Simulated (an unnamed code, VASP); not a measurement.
**F in VASP and in the unnamed code**

File POSCAR:

```
F
1.0
    2.7500000000     -1.6400000000      0.0000000000
    2.7500000000      1.6400000000      0.0000000000
   -1.5347200000      0.0000000000      7.1163900000
F
4
Direct
    0.9680000000      0.6020000000      0.0997000000
    0.3980000000      0.0320000000      0.4003000000
    0.0320000000      0.3980000000      0.9003000000
    0.6020000000      0.9680000000      0.5997000000
```

INCAR.step1

```
  PREC = Accurate
  ENCUT = 520
  ISMEAR = 0
  SIGMA = 0.02
  LREAL = False
  LASPH = True
  NELM = 60
  NBANDS = 22
  GGA = PE
  ALGO = Normal
  EDIFF = 1E-4
  LWAVE = True
  LCHARG = False
```

INCAR.step2

```
  PREC = Accurate
  ENCUT = 520
  EDIFF = 1E-6
  ISMEAR = 0
  SIGMA = 0.02
  LREAL = False
  LASPH = True
  NELM = 60
  ALGO = Normal
  ISIF = 2
  LWAVE = False
  LCHARG = True
  METAGGA = R2SCAN
  LMIXTAU = True
  LELF = True
  LVHAR = True
  NBANDS = 22
  ISTART = 1
```

The input KPOINTS:

```
regular mesh
0
Gamma
  4 4 1
```

Input for the unnamed code:

```yaml
crystal:
  lattice:
    - [2.75, -1.64, 0.0]
    - [2.75, 1.64, 0.0]
    - [-1.53472, 0.0, 7.11639]
  atoms:
    - { symbol: F, position: [0.968, 0.602, 0.0997] }
    - { symbol: F, position: [0.398, 0.032, 0.4003] }
    - { symbol: F, position: [0.032, 0.398, 0.9003] }
    - { symbol: F, position: [0.602, 0.968, 0.5997] }
basis:
  ecutwfc: 500
kpoints:
  mp_grid: { grid: [4, 4, 1] }
hamiltonian:
  xc: r2scan
scf:
  occupations: { method: gaussian, width: 0.02 }
output:
  forces: true
  stress: true
  eigenvalues: true
```

Alike in both runs: task single point; functional r2SCAN; k mesh 4 × 4 × 1; occupations gaussian, width 0.02 eV; no spin polarisation.

```csv
,VASP,unnamed code
version,VASP 6.6.1,unnamed code
potentials or method,"VASP PAW PBE potentials, release 64 (F)","scalar-relativistic, plane waves, PAW"
plane-wave cutoff (eV),520,500
valence electrons in the cell,28,28
```

|  | VASP | unnamed code | unnamed code less VASP |
| --- | --- | --- | --- |
| gap on the k mesh at the Fermi level (eV) | 2.73 | 2.80 | +0.065 |
| least direct gap on the mesh (eV) | 2.73 | 2.80 | +0.065 |
| pressure (GPa) | -6.5 | -6.7 | -0.24 |
| traceless stress, the component that is largest in VASP (GPa) | -9.45 | -10.88 | -1.429 |
| rms of the force components (eV/Å) | 1.249 | 1.444 | +0.1951 |

VASP's potentials were made for PBE, not for r2SCAN. Atom by atom the forces differ by 0.195 eV/Å (rms over components). The functional is the same, so the differences come from potentials, cutoffs and numerics.

The k mesh is coarse, so the values compare programs but aren't converged.
